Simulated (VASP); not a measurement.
BP, 2 atoms in the cell. Symmetry: Imm2, No. 44, orthorhombic system. The conventional cell has a = 3.176 Å, b = 3.240 Å, c = 4.537 Å, α = 90.00°, β = 90.00°, γ = 90.00°. Within 2.6 Å of B (site symmetry mm2) lie 4 P at 1.96 to 1.97 Å. Within 2.6 Å of P (site symmetry mm2) lie 4 B at 1.96 to 1.97 Å.  This cell differs from its parent crystal: shear xy strain -2.0%.

| Property | Result |
| --- | --- |
| Program | VASP 6.6.1 |
| Task | single point |
| Functional | PBE |
| Potentials or basis | VASP PAW PBE potentials, release 64 (B, P) |
| Cutoff | 520 eV |
| k mesh | 6 × 6 × 6 |
| Occupations | gaussian, width 0.01 eV |
| Spin | no spin polarisation |
| Dipole correction | no |
| Further INCAR settings | ALGO = Normal; EDIFF = 1e-07; NBANDS = 11 |

Potentials or basis: VASP PAW PBE potentials, release 64 (B, P).

Command:

```sh
$ cat potpaw_PBE.64/B/POTCAR potpaw_PBE.64/P/POTCAR > POTCAR
$ mpirun -np 1 vasp_std > vasp.out
```

Hardware: 1 thread of Intel(R) Xeon(R) 6975P-C (Granite Rapids), on a shared host.

Q: How long does it take, and how much memory?

A: Run time: 4.1 s on 1 thread of Intel(R) Xeon(R) 6975P-C (Granite Rapids), with other jobs on the host, peak memory 0.13 GiB. Counts: scf iterations 13, k points 46.
